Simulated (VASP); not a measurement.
Te2Mo, 3 atoms in the cell. The cell holds a slab with vacuum, 3 atoms: a = 3.455 Å, b = 3.455 Å, c = 31.534 Å, α = 90.00°, β = 90.00°, γ = 120.00°.  This cell differs from its parent crystal: strain -3.0%.

```yaml
Program: VASP 6.6.1
Task: single point
Functional: r2SCAN
Potentials_or_basis: VASP PAW PBE potentials, release 64 (Mo_sv, Te)
Cutoff: 520 eV
k_mesh: 12 × 12 × 1
Occupations: gaussian, width 0.01 eV
Spin: no spin polarisation
Dipole_correction: yes
Further_INCAR_settings: ALGO = Normal; EDIFF = 1e-06; NBANDS = 20
```

Potentials or basis: VASP PAW PBE potentials, release 64 (Mo_sv, Te).

The run is started by

```sh
$ cat potpaw_PBE.64/Mo_sv/POTCAR potpaw_PBE.64/Te/POTCAR > POTCAR
$ cp INCAR.step1 INCAR
$ mpirun -np 1 vasp_std > vasp.out
$ cp INCAR.step2 INCAR
$ mpirun -np 1 vasp_std > vasp.out
```

Hardware: 1 thread of AMD EPYC 7R13 (shared host).

Task: How long does it take, and how much memory?

Result: Wall time 28 min on 1 thread of AMD EPYC 7R13 (shared host), peak memory 0.54 GiB. Counts: k points 19.
